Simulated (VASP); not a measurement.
# Ga7P8Ru (P1) in VASP: single point with PBEsol+U

Aim: the single point of Ga7P8Ru with PBEsol+U.

Program: VASP 6.6.1. These are calculated values, not measurements. Logs are shortened: lines on timing, memory, paths and dates and some standing lists are left out, and cuts for length are marked.

**1. The cell of the first run**

The typed cell holds 16 atoms: a = 7.708 Å, b = 7.708 Å, c = 7.708 Å, α = 60.00°, β = 60.00°, γ = 60.00°.

**2. Single point, PBEsol+U, collinear spin, ferromagnetic start**

Input file INCAR:

```
SYSTEM = Ga7P8Ru
ALGO     = Normal         ! electronic algorithm
EDIFF    = 1E-6           ! SCF threshold, eV
ENCUT    = 520            ! plane-wave cutoff, eV
GGA      = PS             ! functional
ISIF     = 2              ! what is computed and relaxed
ISMEAR   = 0              ! smearing method
ISPIN    = 2              ! spin polarisation
KPAR     = 4            
LASPH    = .TRUE.         ! aspherical terms in the spheres
LCHARG   = .FALSE.        ! write CHGCAR
LDAU     = .TRUE.         ! DFT+U
LDAUJ    = 0 0 0        
LDAUL    = 2 -1 -1        ! shell
LDAUPRINT= 1            
LDAUTYPE = 2            
LDAUU    = 2 0 0          ! U, eV
LMAXMIX  = 4              ! l up to which the mixer works
LORBIT   = 11             ! projections on sites
LREAL    = Auto         
LWAVE    = .FALSE.        ! write WAVECAR
MAGMOM   = 5 0 0 0 0 0 0 0 0 0 0 0 0 0 0 0 ! initial moments
NBANDS   = 90             ! bands
NELM     = 150            ! most SCF steps
PREC     = Accurate       ! precision mode
SIGMA    = 0.05           ! smearing width, eV
```

Input file KPOINTS:

```
k-points
0
G
  3 3 3
  0 0 0
```

Input file POSCAR:

```
Ga7P8Ru
1.0
    0.0000000000      5.4505000000      5.4505000000
    5.4505000000      0.0000000000      5.4505000000
    5.4505000000      5.4505000000      0.0000000000
Ru Ga P
1 7 8
Direct
   -0.0003362085      0.0003067316      0.0016212535
   -0.0019526359      0.0000607922      0.5019380712
   -0.0008159763      0.5008315107     -0.0001340344
   -0.0017172293      0.5009972848      0.5021456148
    0.5004376201     -0.0004544812      0.0006870064
    0.5003032765     -0.0007489639      0.5020545788
    0.4998686934      0.5016092271     -0.0003692533
    0.4991069606      0.5003943424      0.5003096375
    0.1206111543      0.1211913045      0.1221282280
    0.1198437025      0.1208251316      0.6394118741
    0.1196347420      0.6380296975      0.1220605981
    0.1244634188      0.6256275456      0.6256040257
    0.6375086565      0.1213659839      0.1218924437
    0.6237336819      0.1257165078      0.6264124237
    0.6248026473      0.6251060976      0.1255986699
    0.6240588343      0.6250556768      0.6254024222
```

Potentials or basis: VASP PAW PBE potentials, release 64 (Ru_pv, Ga_d, P).

Run with:

```bash
cat potpaw_PBE.64/Ru_pv/POTCAR potpaw_PBE.64/Ga_d/POTCAR potpaw_PBE.64/P/POTCAR > POTCAR
mpirun -np 4 vasp_std > vasp.out
```

OUTCAR:

```text
SYSTEM = Ga7P8Ru
   EDIFF = 1E-6
   ENCUT = 520
   GGA = PS
   ISIF = 2
   ISMEAR = 0
   ISPIN = 2
   LASPH = .TRUE.
   LORBIT = 11
   LREAL = Auto
   NELM = 150
   PREC = Accurate

 ion  position               nearest neighbor table
   1  1.000  0.000  0.002-  13 2.28  10 2.28  11 2.28   9 2.28
   2  0.998  0.000  0.502-  14 2.36  12 2.36   9 2.39  10 2.39
   3  0.999  0.501  1.000-  12 2.36  15 2.36   9 2.39  11 2.39
   4  0.998  0.501  0.502-  16 2.36  12 2.36  11 2.39  10 2.39
   5  0.500  1.000  0.001-  14 2.36  15 2.36   9 2.39  13 2.39
   6  0.500  0.999  0.502-  16 2.36  14 2.36  13 2.39  10 2.40
[... 8 lines left out ...]
  15  0.625  0.625  0.126-   3 2.36   7 2.36   5 2.36   8 2.36
  16  0.624  0.625  0.625-   6 2.36   4 2.36   7 2.36   8 2.36

  LATTYP: Found a face centered cubic cell.
 ALAT       =    10.9010000000

  Lattice vectors:

 A1 = (   0.0000000000,   5.4505000000,   5.4505000000)
 A2 = (   5.4505000000,   0.0000000000,   5.4505000000)
 A3 = (   5.4505000000,   5.4505000000,   0.0000000000)

Analysis of symmetry for initial positions (statically):
=====================================================================
 Subroutine PRICEL returns:
 Original cell was already a primitive cell.

 Routine SETGRP: Setting up the symmetry group for a
 face centered cubic supercell.

 Subroutine GETGRP returns: Found  1 space group operations
 (whereof  1 operations were pure point group operations)
 out of a pool of 48 trial point group operations.

The static configuration has the point symmetry C_1 .

Analysis of symmetry for dynamics (positions and initial velocities):
=====================================================================
 Subroutine PRICEL returns:
 Original cell was already a primitive cell.

 Routine SETGRP: Setting up the symmetry group for a
 face centered cubic supercell.

 Subroutine GETGRP returns: Found  1 space group operations
 (whereof  1 operations were pure point group operations)
 out of a pool of 48 trial point group operations.

The dynamic configuration has the point symmetry C_1 .

Analysis of structural, dynamic, and magnetic symmetry:
=====================================================================
 Subroutine PRICEL returns:
 Original cell was already a primitive cell.

 Routine SETGRP: Setting up the symmetry group for a
 face centered cubic supercell.

 Subroutine GETGRP returns: Found  1 space group operations
 (whereof  1 operations were pure point group operations)
 out of a pool of 48 trial point group operations.

The overall configuration has the point symmetry C_1 .

 Subroutine INISYM returns: Found  1 space group operations
 (whereof  1 operations are pure point group operations),
 and found     1 'primitive' translations

----------------------------------------------------------------------------------------

                                     Primitive cell

  volume of cell :     323.8464

  direct lattice vectors                    reciprocal lattice vectors
     0.000000000  5.450500000  5.450500000    -0.091734703  0.091734703  0.091734703
     5.450500000  0.000000000  5.450500000     0.091734703 -0.091734703  0.091734703
     5.450500000  5.450500000  0.000000000     0.091734703  0.091734703 -0.091734703

  length of vectors
     7.708171022  7.708171022  7.708171022     0.158889167  0.158889167  0.158889167

  position of ions in fractional coordinates (direct lattice)
     0.999663791  0.000306732  0.001621253
     0.998047364  0.000060792  0.501938071
     0.999184024  0.500831511  0.999865966
     0.998282771  0.500997285  0.502145615
     0.500437620  0.999545519  0.000687006
     0.500303276  0.999251036  0.502054579
[... 8 lines left out ...]
     0.624802647  0.625106098  0.125598670
     0.624058834  0.625055677  0.625402422

  ion indices of the primitive-cell ions
   primitive index   ion index
                 1           1
[... 108 lines left out ...]
   IVDW    =     0    specifies the selected vdW correction
   LEPSILON=     F    determine dielectric tensor
   LRPA    =     F    only Hartree local field effects (RPA)
 spin polarized calculation
 Gauss-broadening in eV      SIGMA  =   0.05
  energy-cutoff  :      520.00
  volume of cell :      323.85
 maximum number of plane-waves:      8720
 NGX is ok and might be reduce to    60

atom =   1  type =  1  l = 2

 onsite density matrix

spin component  1

  0.6032  0.0012  0.0002  0.0004  0.0003
  0.0012  0.6032  0.0001  0.0006  0.0003
  0.0002  0.0001  0.7710 -0.0007  0.0000
  0.0004  0.0006 -0.0007  0.6031 -0.0003
  0.0003  0.0003  0.0000 -0.0003  0.7710

spin component  2

  0.4640 -0.0002  0.0005 -0.0000  0.0007
 -0.0002  0.4640  0.0002 -0.0001  0.0007
  0.0005  0.0002  0.7616 -0.0017  0.0000
 -0.0000 -0.0001 -0.0017  0.4641 -0.0006
  0.0007  0.0007  0.0000 -0.0006  0.7616

 occupancies and eigenvectors

  o =  0.4637  v =  0.0000  0.0000  0.0000  0.0000  0.0000 -0.6163 -0.7016 -0.0006 -0.3577  0.0024      0.0000  0.0000  0.0000  0.0000  0.0000  0.0000  0.0000  0.0000  0.0000  0.0000
  o =  0.4641  v =  0.0000  0.0000  0.0000  0.0000  0.0000  0.5454 -0.0527 -0.0056 -0.8365 -0.0027      0.0000  0.0000  0.0000  0.0000  0.0000  0.0000  0.0000  0.0000  0.0000  0.0000
  o =  0.4643  v =  0.0000  0.0000  0.0000  0.0000  0.0000  0.5680 -0.7106  0.0019  0.4151  0.0012      0.0000  0.0000  0.0000  0.0000  0.0000  0.0000  0.0000  0.0000  0.0000  0.0000
  o =  0.6020  v =  0.6780 -0.7195 -0.0000  0.1502  0.0005  0.0000  0.0000  0.0000  0.0000  0.0000      0.0000  0.0000  0.0000  0.0000  0.0000  0.0000  0.0000  0.0000  0.0000  0.0000
  o =  0.6028  v = -0.3848 -0.1733  0.0043  0.9066  0.0023  0.0000  0.0000  0.0000  0.0000  0.0000      0.0000  0.0000  0.0000  0.0000  0.0000  0.0000  0.0000  0.0000  0.0000  0.0000
  o =  0.6047  v =  0.6262  0.6725  0.0005  0.3944 -0.0016  0.0000  0.0000  0.0000  0.0000  0.0000      0.0000  0.0000  0.0000  0.0000  0.0000  0.0000  0.0000  0.0000  0.0000  0.0000
  o =  0.7616  v =  0.0000  0.0000  0.0000  0.0000  0.0000  0.0004 -0.0005  0.8877 -0.0042 -0.4604      0.0000  0.0000  0.0000  0.0000  0.0000  0.0000  0.0000  0.0000  0.0000  0.0000
  o =  0.7616  v =  0.0000  0.0000  0.0000  0.0000  0.0000 -0.0027 -0.0025 -0.4604  0.0043 -0.8877      0.0000  0.0000  0.0000  0.0000  0.0000  0.0000  0.0000  0.0000  0.0000  0.0000
  o =  0.7710  v =  0.0002 -0.0008  0.7962 -0.0023 -0.6050  0.0000  0.0000  0.0000  0.0000  0.0000      0.0000  0.0000  0.0000  0.0000  0.0000  0.0000  0.0000  0.0000  0.0000  0.0000
  o =  0.7710  v = -0.0021 -0.0017 -0.6050  0.0037 -0.7962  0.0000  0.0000  0.0000  0.0000  0.0000      0.0000  0.0000  0.0000  0.0000  0.0000  0.0000  0.0000  0.0000  0.0000  0.0000

 number of electron     144.9999950 magnetization       0.9267699

 Free energy of the ion-electron system (eV)
  ---------------------------------------------------
  ext. energy  EPLUGINS =         0.00000000
  ---------------------------------------------------
  free energy    TOTEN  =       -82.23064281 eV

  energy without entropy =      -82.22801918  energy(sigma->0) =      -82.22933099

 E-fermi :   4.9868     XC(G=0): -10.0956

 val. band max:        4.8222299076   @ k =   0.3333   0.0000   0.3333
 cond. band min:       5.0357910558   @ k =  -0.3333   0.3333  -0.3333
 fundamental gap:      0.2135611483
 Fermi energy:         4.9868262428

 spin component 1

 k-point     1 :       0.0000    0.0000    0.0000
  band No.  band energies     occupation
      1     -37.5334      1.00000
      2     -37.5308      1.00000
      3     -37.5296      1.00000
      4      -9.9182      1.00000
      5      -9.9180      1.00000
      6      -9.9175      1.00000
[... 1207 lines left out ...]
     83       8.8099      0.00000
     84       9.0126      0.00000
 Fermi energy:         4.9868262428

 spin component 2

 k-point     1 :       0.0000    0.0000    0.0000
  band No.  band energies     occupation
      1     -37.1888      1.00000
      2     -37.1884      1.00000
      3     -37.1880      1.00000
      4      -9.9148      1.00000
      5      -9.9146      1.00000
      6      -9.9141      1.00000
[... 1207 lines left out ...]
     83       8.8528      0.00000
     84       9.0434      0.00000
 [bands above 84 left out]

------------------------ aborting loop because EDIFF is reached ----------------------------------------

  FORCE on cell =-STRESS in cart. coord.  units (eV):
  Direction    XX          YY          ZZ          XY          YZ          ZX
  --------------------------------------------------------------------------------------
  -------------------------------------------------------------------------------------
  Total       -3.6523299     -3.6611382     -3.6544819      0.0289712      0.0089610      0.0264952
  in kB      -18.0693096    -18.1128872    -18.0799562      0.1433302      0.0443332      0.1310806
  external PRESSURE =     -18.0873843 kB  Pullay stress =       0.0000000 kB

 VOLUME and BASIS-vectors are now :
 -----------------------------------------------------------------------------
  energy-cutoff  :      520.00
  volume of cell :      323.85
      direct lattice vectors                 reciprocal lattice vectors
     0.000000000  5.450500000  5.450500000    -0.091734703  0.091734703  0.091734703
     5.450500000  0.000000000  5.450500000     0.091734703 -0.091734703  0.091734703
     5.450500000  5.450500000  0.000000000     0.091734703  0.091734703 -0.091734703

 POSITION                                       TOTAL-FORCE (eV/Angst)
 -----------------------------------------------------------------------------------
      0.01051      5.45750      5.45034        -0.008593     -0.008444     -0.003946
      2.73614      8.17567      5.44019         0.003677      0.011446      0.000794
      8.17955     10.89582      8.17583         0.011784     -0.003949      0.000125
      5.46763      8.17808      8.17183        -0.014976      0.002683     -0.001868
      5.45177      2.73138      8.17566        -0.000175      0.008455      0.001904
      8.18287      5.46335      8.17332         0.008346     -0.022295     -0.006021
[... 8 lines left out ...]
      4.09172      4.09006      6.81263         0.005258     -0.010731      0.001116
      6.81562      6.81019      6.80830         0.015419      0.011256      0.006281
 -----------------------------------------------------------------------------------
    total drift:                               -0.001589     -0.001727     -0.000459

  FREE ENERGIE OF THE ION-ELECTRON SYSTEM (eV)
  ---------------------------------------------------
  free  energy   TOTEN  =       -82.2306428080 eV

  energy  without entropy=      -82.2280191800  energy(sigma->0) =      -82.22933099

 total charge

# of ion       s       p       d       tot
------------------------------------------
    1        0.385   6.230   6.209  12.824
    2        0.879   0.830  10.006  11.714
    3        0.879   0.831  10.006  11.715
    4        0.879   0.830  10.005  11.714
    5        0.879   0.830  10.006  11.714
    6        0.879   0.829  10.005  11.713
[... 8 lines left out ...]
   15        1.016   1.510   0.000   2.526
   16        1.016   1.511   0.000   2.527
--------------------------------------------------
tot         14.698  23.931  76.255 114.884

 magnetization (x)

# of ion       s       p       d       tot
------------------------------------------
    1        0.008   0.034   0.434   0.477
    2        0.011   0.002   0.001   0.015
    3        0.011   0.002   0.001   0.015
    4        0.011   0.002   0.001   0.015
    5        0.011   0.002   0.001   0.015
    6        0.011   0.002   0.001   0.015
[... 8 lines left out ...]
   15        0.001  -0.002   0.000  -0.001
   16        0.001  -0.002   0.000  -0.001
--------------------------------------------------
tot          0.106   0.044   0.442   0.592
```

Run time: 8.7 min. Hardware: 4 MPI ranks of AMD EPYC 7R13 (Zen 3), shared host; peak memory 0.99 GiB.

Results:

```yaml
Free_energy: -82.2306 eV
Pressure: -1.8 GPa
Largest_force: 0.079 eV/Å
Net_moment: 0.93 μB per cell
Site_moments: Ru +0.48; Ga +0.01, +0.00 (each value once); P +0.01, -0.00 (each value once) μB
Valence_electrons_inside_the_program's_atomic_spheres: Ru 12.82; Ga 11.71, 11.73 (each value once); P 2.49, 2.48, 2.53 (each value once)
```

Forces in eV/Å, atoms in the order of the input:
```
Ru  -0.009 -0.008 -0.004
Ga   0.004  0.011  0.001
Ga   0.012 -0.004  0.000
Ga  -0.015  0.003 -0.002
Ga   0.000  0.008  0.002
Ga   0.008 -0.022 -0.006
Ga   0.005  0.007 -0.014
Ga  -0.001  0.002  0.004
P   -0.045 -0.044 -0.047
P    0.036  0.043 -0.026
P    0.036 -0.029  0.056
P    0.004 -0.005 -0.007
P   -0.040  0.033  0.032
P   -0.015  0.005  0.003
P    0.005 -0.011  0.001
P    0.015  0.011  0.006
```

Eigenvalues of the final occupation matrices:
```tsv
site	spin	trace	eigenvalues
site 1 d	1	3.35	0.60 0.60 0.60 0.77 0.77
site 1 d	2	2.92	0.46 0.46 0.46 0.76 0.76
```

Caveat: a moment this small can come from the mesh or the smearing; the PAW data sets were made with another functional, which shifts forces and pressure a little; the U is typed as a test and isn't derived for this compound. The state reached can hang on the start; a lower one may exist.
